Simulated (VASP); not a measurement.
Input of a VASP 6.6.1 run:

The input INCAR:

```
SYSTEM = HfS2
  PREC = Accurate
  ENCUT = 400
  EDIFF = 1E-6
  ISMEAR = 0
  SIGMA = 0.05
  LREAL = .FALSE.
  LASPH = .TRUE.
  NELM = 120
  ALGO = Normal
  ISIF = 2
  LWAVE = .FALSE.
  LCHARG = .TRUE.
  LDIPOL = .TRUE.
  IDIPOL = 3
  DIPOL = 0.5 0.5 0.500
  GGA = PE
  IVDW = 12
  LELF = .TRUE.
  LVHAR = .TRUE.
  LVACPOTAV = .TRUE.
  NBANDS = 18
  GGA_COMPAT = .FALSE.
  NELMDL = -8
```

File KPOINTS:

```
Automatic mesh
0
G
  12 12 1
  0 0 0
```

POSCAR

```
HfS2
1.0
    3.7835880000      0.0000000000      0.0000000000
   -1.8917940000      3.2766833300      0.0000000000
    0.0000000000      0.0000000000     21.2090921442
Hf S
1 2
Direct
    0.0000000000      0.0000000000      0.5000000000
    0.3333333300      0.6666666700      0.5756536895
    0.6666666700      0.3333333300      0.4243463105
```

Potentials or basis: VASP PAW PBE potentials, release 64 (Hf_pv, S).

The run is started by

```bash
$ cat potpaw_PBE.64/Hf_pv/POTCAR potpaw_PBE.64/S/POTCAR > POTCAR
$ mpirun -np 1 vasp_std > vasp.out
```

Problem. Estimate the dispersion energy per atom.

Solution. -0.200 eV.

Problem. Estimate the largest force.

Solution. 2.162 eV/Å.

Problem. Estimate the band gap on the k mesh.

Solution. 1.11 eV (least direct gap 1.97 eV).

Forces on the atoms (eV/Å):
```
Hf   0.000  0.000  0.000
S    0.000  0.000 -2.162
S    0.000  0.000  2.162
```

Caveat: spin-orbit coupling is left out, which moves the levels of the heavy elements.

Timing: the PBE+D3(BJ) single point behind this (3 atoms in its input) took 3.2 min of wall time on one MPI rank of Intel Xeon (Emerald Rapids). The host was shared, so the time is rough.
